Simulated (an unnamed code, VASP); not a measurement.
**MgO in VASP and in the unnamed code**

```xyz
2
Lattice="0.0000 2.0816 2.0816 2.0816 0.0000 2.0816 2.0816 2.0816 0.0000" Properties=species:S:1:pos:R:3 pbc="T T T"
Mg    0.0000    0.0000    0.0000
O     2.0816    2.0816    2.0816
```

Alike in both runs: task relaxation of cell and atoms; functional LDA; k mesh 8 × 8 × 8; occupations gaussian, width 0.02 eV; no spin polarisation.

```csv
,VASP,unnamed code
version,VASP 6.6.1,unnamed code
potentials or method,"VASP PAW LDA potentials, release 64 (Mg, O), cutoff 600 eV","scalar-relativistic, plane waves, PAW"
valence electrons in the cell,8,16
```

VASP gave:

* gap on the k mesh at the Fermi level, each at its own relaxed structure (eV): 5.15
* relaxed volume (Å³/atom): 8.89
* relaxed cell length with the largest relative difference (Å): 2.930

Q: Which values does the unnamed code return?

A: gap on the k mesh at the Fermi level, each at its own relaxed structure (eV): 5.03; relaxed volume (Å³/atom): 9.00; relaxed cell length with the largest relative difference (Å): 2.942.

LDA's correlation is that of Perdew and Zunger in VASP and of Perdew and Wang (1992) in the unnamed code. VASP's potentials hold 8 valence electrons a cell and the unnamed code's 16, so a difference there can come from the potentials and not from the codes.

Cost of the runs:

|  | VASP | unnamed code |
| --- | --- | --- |
| wall time | not given | 2.3 s |
| run on | 1 core | 3 threads |
| processor | Intel Xeon Platinum 8259CL (Skylake/Cascade Lake) | Intel Xeon at 2.6 GHz (Ice Lake) |
| launch command | `mpirun -np 1 vasp_std > vasp.out` | `dft run input.yaml --threads 3 --pin off --max-ram 6144MiB --backend cpu --events-out ev --progress --plain --runs-dir out` |

Each run was timed once on a shared host, so it is rough. The unnamed code's time covers its whole relaxation, of 4 steps. The unnamed code was a development build. These times show the scale of the cost.
